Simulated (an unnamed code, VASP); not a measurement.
## One calculation of SnO, two programs

Contents of INCAR:

```
SYSTEM = SnO
PREC = Accurate
ENCUT = 520
EDIFF = 1E-6
ISMEAR = 0
SIGMA = 0.15
LREAL = .FALSE.
LASPH = .TRUE.
NELM = 100
ALGO = Normal
ISIF = 2
LWAVE = .FALSE.
LCHARG = .FALSE.
GGA = PS
NBANDS = 28
```

The input KPOINTS:

```
regular mesh
0
G
  10 10 8
  0 0 0
```

File POSCAR:

```
SnO
1.0
    3.5383000000      0.0000000000      0.0000000000
    0.0000000000      3.5383000000      0.0000000000
    0.0000000000      0.0000000000      4.7499281069
Sn O
2 2
Direct
    0.0000000000      0.5000000000      0.2425296443
    0.5000000000      0.0000000000      0.7574703557
    0.0000000000      0.0000000000      0.0000000000
    0.5000000000      0.5000000000      0.0000000000
```

Input for the unnamed code:

```yaml
crystal:
  lattice:
    - [3.5383, 0.0, 0.0]
    - [0.0, 3.5383, 0.0]
    - [0.0, 0.0, 4.7499281069]
  atoms:
    - { symbol: Sn, position: [0.0, 0.5, 0.2425296443] }
    - { symbol: Sn, position: [0.5, 0.0, 0.7574703557] }
    - { symbol: O, position: [0.0, 0.0, 0.0] }
    - { symbol: O, position: [0.5, 0.5, 0.0] }
basis:
  ecutwfc: 520.0
kpoints:
  mp_grid: { grid: [10, 10, 8] }
hamiltonian:
  xc: pbesol
scf:
  occupations: { method: gaussian, width: 0.15 }
output:
  forces: true
  stress: true
  eigenvalues: true
```

Alike in both runs: task single point; functional PBEsol; k mesh 10 × 10 × 8; occupations gaussian, width 0.15 eV; no spin polarisation.

|  | VASP | unnamed code |
| --- | --- | --- |
| version | VASP 6.6.1 | unnamed code |
| potentials or method | VASP PAW PBE potentials, release 64 (Sn_d, O) | scalar-relativistic, plane waves, PAW |
| plane-wave cutoff (eV) | 520 | 520 |
| valence electrons in the cell | 40 | 40 |

The unnamed code gave:

| Quantity | Value |
| --- | --- |
| gap on the k mesh at the Fermi level (eV) | none |
| pressure (GPa) | 21.1 |
| traceless stress, the component that is largest in VASP (GPa) | -7.46 |
| rms of the force components (eV/Å) | 0.910 |

Question: What did VASP give for the same quantities?

Answer: gap on the k mesh at the Fermi level (eV): none; pressure (GPa): 21.6; traceless stress, the component that is largest in VASP (GPa): -7.40; rms of the force components (eV/Å): 0.964.

VASP's potentials were made for PBE, not for PBEsol. Atom by atom the forces differ by 0.054 eV/Å (rms over components). A gap of «none» marks a metal or a gap that the smearing closes.

Run times:

|  | unnamed code | VASP |
| --- | --- | --- |
| wall time | 10 s | not given |
| run on | 1 thread | 1 core |
| processor | Intel Xeon Platinum 8259CL (Skylake/Cascade Lake) | AMD EPYC 7R13 (Zen 3) |
| launch command | `dft run input.yaml --threads 1 --pin off --max-ram 2048MiB --backend cpu --events-out ev --progress --plain --runs-dir out` | `mpirun -np 1 vasp_std > vasp.out` |

Each time is that of a single run on a host shared with other jobs, which can slow it. A time includes anything else that the run computed. The unnamed code was a development build. These times show the scale of the cost.
